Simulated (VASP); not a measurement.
# H5NO in VASP: a series of runs, part 2 of 2

VASP 6.6.1.

### 4 Single point, PBE

INCAR reads:

```
SYSTEM = H5NO
  PREC = Accurate
  ENCUT = 520
  EDIFF = 1E-6
  ISMEAR = -1
  SIGMA = 0.02
  LREAL = Auto
  LASPH = .TRUE.
  NELM = 120
  ALGO = Normal
  ISIF = 2
  LWAVE = .FALSE.
  LCHARG = .TRUE.
  GGA = PE
  LELF = .TRUE.
  LVHAR = .TRUE.
  NBANDS = 63
  GGA_COMPAT = .FALSE.
```

KPOINTS reads:

```
regular mesh
0
G
  1 1 1
  0 0 0
```

POSCAR reads:

```
H5NO
1.0
    7.0135790000      0.0000000000      0.0000000000
    0.0000000000      7.0135790000      0.0000000000
    0.0000000000      0.0000000000      7.0135790000
O H N
5 25 5
Direct
    0.1799224048      0.3146610311      0.8676026890
    0.3109539366      0.3953901425      0.5422766322
    0.8921693190      0.0973825204      0.1252712773
    0.1275383082      0.8242581997     -0.0080558015
    0.8514910861      0.8011316334      0.6737786799
    0.0710336335      0.2410181735      0.8309737439
    0.2114184498      0.3807328612      0.7423456697
    0.3476826881      0.5292732854      0.4884382139
    0.3504630090      0.3100129050      0.4418714040
    0.9561166988      0.1015601307      0.2585128078
    0.9920612572      0.0359303004      0.0461105521
    0.2663547384      0.8067065331     -0.0350890751
    0.0916507820      0.7346320616      0.0998634221
    0.9499857348      0.8085458223      0.7835942249
    0.8303749056      0.9369823880      0.6542451436
    0.6905604115      0.2580137758      0.7417610895
    0.8332122587      0.3338666321      0.5883871843
    0.6250161294      0.2397777226      0.5174818734
    0.4927156306      0.7491895365      0.3286766999
    0.3887173724      0.8524606339      0.5258941262
    0.5631646838      0.6836737706      0.5380847639
    0.8771698444      0.5871609916      0.2343168873
    1.0801902994      0.4823072500      0.3192521251
    0.9687065619      0.6869388653      0.3978995603
    0.6895908637      0.5998791772     -0.1001628413
    0.7409483803      0.4349562470      0.0675689259
    0.5210036131      0.4439673382     -0.0235828241
    0.3275360554      0.0456400363      0.2662121579
    0.3864503415      0.1925407841      0.1138648328
    0.5497478534      0.0775210488      0.2308664378
    0.7452400550      0.2288845681      0.6123834921
    0.4450937246      0.7287720007      0.4640997129
    1.0131774377      0.6111715573      0.2845907917
    0.6361801870      0.5320536063      0.0209023096
    0.4285258639      0.1474853281      0.2500292647
```

Potentials or basis: VASP PAW PBE potentials, release 64 (O, H, N).

Run with:

```bash
$ cat potpaw_PBE.64/O/POTCAR potpaw_PBE.64/H/POTCAR potpaw_PBE.64/N/POTCAR > POTCAR
$ mpirun -np 1 vasp_gam > vasp.out
```

OUTCAR:

```text
SYSTEM = H5NO
   PREC = Accurate
   ENCUT = 520
   EDIFF = 1E-6
   ISMEAR = -1
   LREAL = Auto
   LASPH = .TRUE.
   NELM = 120
   ISIF = 2
   GGA = PE

 ion  position               nearest neighbor table
   1  0.180  0.315  0.868-   6 0.96   7 1.02
   2  0.311  0.395  0.542-   9 0.97   8 1.04
   3  0.892  0.097  0.125-  11 0.99  10 1.04
   4  0.128  0.824  0.992-  12 1.00  13 1.02
   5  0.851  0.801  0.674-  15 0.97  14 1.04
   6  0.071  0.241  0.831-   1 0.96
   7  0.211  0.381  0.742-   1 1.02
   8  0.348  0.529  0.488-   2 1.04
   9  0.350  0.310  0.442-   2 0.97
  10  0.956  0.102  0.259-   3 1.04
  11  0.992  0.036  0.046-   3 0.99
[... 17 lines left out ...]
  29  0.386  0.193  0.114-  35 1.05
  30  0.550  0.078  0.231-  35 0.99
  31  0.745  0.229  0.612-  17 0.98  16 1.01  18 1.08
  32  0.445  0.729  0.464-  19 1.02  21 1.03  20 1.05
  33  0.013  0.611  0.285-  24 1.01  22 1.03  23 1.05
  34  0.636  0.532  0.021-  25 1.04  26 1.05  27 1.06
  35  0.429  0.147  0.250-  30 0.99  28 1.01  29 1.05

  LATTYP: Found a simple cubic cell.
 ALAT       =     7.0135790000

  Lattice vectors:

 A1 = (   7.0135790000,   0.0000000000,   0.0000000000)
 A2 = (   0.0000000000,   7.0135790000,   0.0000000000)
 A3 = (   0.0000000000,   0.0000000000,   7.0135790000)

Analysis of symmetry for initial positions (statically):
=====================================================================
 Subroutine PRICEL returns:
 Original cell was already a primitive cell.

 Routine SETGRP: Setting up the symmetry group for a
 simple cubic supercell.

 Subroutine GETGRP returns: Found  1 space group operations
 (whereof  1 operations were pure point group operations)
 out of a pool of 48 trial point group operations.

The static configuration has the point symmetry C_1 .

Analysis of symmetry for dynamics (positions and initial velocities):
=====================================================================
 Subroutine PRICEL returns:
 Original cell was already a primitive cell.

 Routine SETGRP: Setting up the symmetry group for a
 simple cubic supercell.

 Subroutine GETGRP returns: Found  1 space group operations
 (whereof  1 operations were pure point group operations)
 out of a pool of 48 trial point group operations.

The dynamic configuration has the point symmetry C_1 .

 Subroutine INISYM returns: Found  1 space group operations
 (whereof  1 operations are pure point group operations),
 and found     1 'primitive' translations

----------------------------------------------------------------------------------------

                                     Primitive cell

  volume of cell :     345.0000

  direct lattice vectors                    reciprocal lattice vectors
     7.013579000  0.000000000  0.000000000     0.142580557  0.000000000  0.000000000
     0.000000000  7.013579000  0.000000000     0.000000000  0.142580557  0.000000000
     0.000000000  0.000000000  7.013579000     0.000000000  0.000000000  0.142580557

  length of vectors
     7.013579000  7.013579000  7.013579000     0.142580557  0.142580557  0.142580557

  position of ions in fractional coordinates (direct lattice)
     0.179922405  0.314661031  0.867602689
     0.310953937  0.395390142  0.542276632
     0.892169319  0.097382520  0.125271277
     0.127538308  0.824258200  0.991944199
     0.851491086  0.801131633  0.673778680
     0.071033634  0.241018174  0.830973744
[... 27 lines left out ...]
     0.636180187  0.532053606  0.020902310
     0.428525864  0.147485328  0.250029265

  ion indices of the primitive-cell ions
   primitive index   ion index
                 1           1
                 2           2
                 3           3
                 4           4
                 5           5
                 6           6
[... 27 lines left out ...]
                34          34
                35          35

----------------------------------------------------------------------------------------

 KPOINTS: regular mesh

Automatic generation of k-mesh.
 Grid dimensions read from file:
 generate k-points for:    1    1    1

 Generating k-lattice:

  Cartesian coordinates                     Fractional coordinates (reciprocal lattice)
     0.142580557  0.000000000  0.000000000     1.000000000  0.000000000  0.000000000
     0.000000000  0.142580557  0.000000000     0.000000000  1.000000000  0.000000000
     0.000000000  0.000000000  0.142580557     0.000000000  0.000000000  1.000000000

  Length of vectors
     0.142580557  0.142580557  0.142580557

  Shift w.r.t. Gamma in fractional coordinates (k-lattice)
     0.000000000  0.000000000  0.000000000

 Subroutine IBZKPT returns following result:
 ===========================================

 Found      1 irreducible k-points:

 Following reciprocal coordinates:
            Coordinates               Weight
  0.000000  0.000000  0.000000      1.000000
   k-points           NKPTS =      1   k-points in BZ     NKDIM =      1   number of bands    NBANDS=     63
   number of dos      NEDOS =    301   number of ions     NIONS =     35
   total plane-waves  NPLWV = 157464
   dimension x,y,z NGX =    54 NGY =   54 NGZ =   54
   dimension x,y,z NGXF=   108 NGYF=  108 NGZF=  108
   ions per type =               5  25   5
   NGX,Y,Z   is equivalent  to a cutoff of  12.80, 12.80, 12.80 a.u.
   NGXF,Y,Z  is equivalent  to a cutoff of  25.60, 25.60, 25.60 a.u.
 SYSTEM =  H5NO
   PREC   = accura    normal or accurate (medium, high low for compatibility)
   ISTART =      0    job   : 0-new  1-cont  2-samecut
   ICHARG =      2    charge: 1-file 2-atom 10-const
   ISPIN  =      1    spin polarized calculation?
   LNONCOLLINEAR =      F non collinear calculations
   LSORBIT =      F    spin-orbit coupling
   LASPH  =      T    aspherical Exc in radial PAW
   ENCUT  =  520.0 eV  38.22 Ry    6.18 a.u.  13.04 13.04 13.04*2*pi/ulx,y,z
   NELM   =    120;   NELMIN=  2; NELMDL= -5     # of ELM steps
   EDIFF  = 0.1E-05   stopping-criterion for ELM
   LREAL  =      T    real-space projection
   EDIFFG = 0.1E-04   stopping-criterion for IOM
   NSW    =      0    number of steps for IOM
   IBRION =     -1    ionic relax: 0-MD 1-quasi-New 2-CG
   NFREE  =      0    steps in history (QN), initial steepest desc. (CG)
   ISIF   =      2    stress and relaxation
   ISYM   =      2    0-nonsym 1-usesym 2-fastsym
   POTIM  = 0.5000    time-step for ionic-motion
   TEBEG  =    0.0;   TEEND  =   0.0 temperature during run
   PSTRESS=    0.0 pullay stress
   NELECT =      80.0000    total number of electrons
   NUPDOWN=      -1.0000    fix difference up-down
   EMIN   =  10.00;   EMAX   =-10.00  energy-range for DOS
   EFERMI =   0.00;   METHOD = LEGACY
   ISMEAR =    -1;   SIGMA  =   0.02  broadening in eV -4-tet -1-fermi 0-gaus
   EFERMI_NEDOS =   21; number of points for ismear=-14 and -15
   IALGO  =     38    algorithm
   IMIX   =      4    mixing-type and parameters
     AMIX     =   0.40;   BMIX     =  1.00
     AMIX_MAG =   1.60;   BMIX_MAG =  1.00
  volume/ion in A,a.u.               =       9.86        66.52
  Fermi-wavevector in a.u.,A,eV,Ry     =   1.005770  1.900629 13.763277  1.011572
  Thomas-Fermi vector in A             =   2.138470
   LORBIT       =      0    0 simple, 1 ext, 2 COOP (PROOUT), +10 PAW based schemes
   GGA     = PE    functional components
   LHFCALC =     F    Hartree Fock is set to
   AEXX    =    0.0000 exact exchange contribution
   IVDW    =     0    specifies the selected vdW correction
   LEPSILON=     F    determine dielectric tensor
   LRPA    =     F    only Hartree local field effects (RPA)
 non-spin polarized calculation
  energy-cutoff  :      520.00
  volume of cell :      345.00
 maximum number of plane-waves:      4658
 NGX is ok and might be reduce to    54
   NGX = 27   NGY = 27   NGZ = 27

 number of electron      79.9999992 magnetization

 Free energy of the ion-electron system (eV)
  ---------------------------------------------------
  ext. energy  EPLUGINS =         0.00000000
  ---------------------------------------------------
  free energy    TOTEN  =      -170.96803555 eV

  energy without entropy =     -170.96803555  energy(sigma->0) =     -170.96803555

 E-fermi :  -2.6192     XC(G=0):  -6.7095

 val. band max:       -3.0997384564   @ k =   0.0000   0.0000   0.0000
 cond. band min:       0.8286602182   @ k =   0.0000   0.0000   0.0000
 fundamental gap:      3.9283986746
 Fermi energy:        -2.6192203061

 k-point     1 :       0.0000    0.0000    0.0000
  band No.  band energies     occupation
      1     -21.8908      2.00000
      2     -21.4658      2.00000
      3     -21.4281      2.00000
      4     -21.3444      2.00000
      5     -20.8725      2.00000
      6     -18.8392      2.00000
[... 44 lines left out ...]
     51       5.6916      0.00000
     52       5.8452      0.00000
 [bands above 52 left out]

------------------------ aborting loop because EDIFF is reached ----------------------------------------

  FORCE on cell =-STRESS in cart. coord.  units (eV):
  Direction    XX          YY          ZZ          XY          YZ          ZX
  --------------------------------------------------------------------------------------
  -------------------------------------------------------------------------------------
  Total       -2.9190175      2.7252986     -1.8845874      2.9334212     -0.1456334     -4.5814685
  in kB      -13.5558953     12.6562661     -8.7520096     13.6227860     -0.6763204    -21.2763050
  external PRESSURE =      -3.2172130 kB  Pullay stress =       0.0000000 kB

 VOLUME and BASIS-vectors are now :
 -----------------------------------------------------------------------------
  energy-cutoff  :      520.00
  volume of cell :      345.00
      direct lattice vectors                 reciprocal lattice vectors
     7.013579000  0.000000000  0.000000000     0.142580557  0.000000000  0.000000000
     0.000000000  7.013579000  0.000000000     0.000000000  0.142580557  0.000000000
     0.000000000  0.000000000  7.013579000     0.000000000  0.000000000  0.142580557

 POSITION                                       TOTAL-FORCE (eV/Angst)
 -----------------------------------------------------------------------------------
      1.26190      2.20690      6.08500         0.419733      0.827227     -0.060272
      2.18090      2.77310      3.80330        -0.289121      1.448426     -0.238623
      6.25730      0.68300      0.87860         0.938545      0.285066      2.149208
      0.89450      5.78100      6.95708         1.272689      0.337607     -0.970305
      5.97200      5.61880      4.72560         1.504253     -0.064885      1.607295
      0.49820      1.69040      5.82810        -0.659362     -0.474425      0.092413
[... 27 lines left out ...]
      4.46190      3.73160      0.14660        -0.226067     -1.202118     -0.436524
      3.00550      1.03440      1.75360        -1.638827      0.793203     -1.105276
 -----------------------------------------------------------------------------------
    total drift:                                0.004096     -0.008617     -0.002339

  FREE ENERGIE OF THE ION-ELECTRON SYSTEM (eV)
  ---------------------------------------------------
  free  energy   TOTEN  =      -170.9680355459 eV

  energy  without entropy=     -170.9680355459  energy(sigma->0) =     -170.96803555
```

It took 31 s on 1 thread of Intel Xeon 6975P-C (Granite Rapids), shared host; peak memory 0.35 GiB.

Results:

```yaml
Free_energy: -170.9680 eV
Pressure: -0.3 GPa
Largest_force: 3.223 eV/Å
Band_gap_on_the_k_mesh: 3.93 eV
```

Forces on the atoms (eV/Å):
```
O    0.420  0.827 -0.060
O   -0.289  1.448 -0.239
O    0.939  0.285  2.149
O    1.273  0.338 -0.970
O    1.504 -0.065  1.607
H   -0.659 -0.474  0.092
H    0.336 -0.757  0.553
H   -0.271 -0.393  0.622
H    0.307 -0.981 -0.748
H   -1.172 -0.063 -2.234
H   -0.151 -0.192  0.403
H   -1.269  0.026  0.259
H    0.090 -0.340  0.502
H   -0.966 -0.514 -1.217
H   -0.456  0.639 -0.356
H   -0.348  0.024  0.675
H    1.313  1.674 -0.732
H    1.646  0.011  1.078
H   -0.146  0.263 -0.229
H    0.693 -0.922 -0.581
H   -0.106  0.563  0.186
H    0.396 -0.585 -0.515
H   -0.616  1.072  0.119
H    0.770  0.339  1.449
H   -0.192 -0.370  0.560
H   -0.753  0.580 -0.608
H    1.031  0.998  0.360
H   -0.272 -0.554  0.423
H    0.405  0.275  0.618
H    1.427 -0.597 -0.203
N   -2.400 -1.917 -0.976
N    0.067  0.469  0.509
N   -0.684 -0.699 -0.952
N   -0.226 -1.202 -0.437
N   -1.639  0.793 -1.105
```

Stress tensor (GPa, compression positive):
```
-1.36  1.36 -2.13
 1.36  1.27 -0.07
-2.13 -0.07 -0.88
```

Caveat: the k points lie up to 0.90 Å⁻¹ apart; the atoms stand as in a frame of molecular dynamics.

### 5 Summary

| cell | gap on the mesh (eV) | pressure (GPa) | largest force (eV/Å) |
| --- | --- | --- | --- |
| as given, atomic positions A | 3.85 | 0.7 | 2.26 |
| as given, atomic positions B | 4.12 | 0.3 | 2.24 |
| as given, atomic positions C | 3.93 | -0.3 | 3.22 |

Alike in all rows: task single point; level PBE; potentials or basis VASP PAW PBE potentials, release 64 (O, H, N); no spin polarisation; k mesh 1 × 1 × 1; cutoff (eV) 520; smearing fermi-dirac 0.02 eV.

Caveats: all runs use coarse meshes; the atoms stand as in a frame of molecular dynamics.

Absolute energies hang on the potentials; compare differences alone.
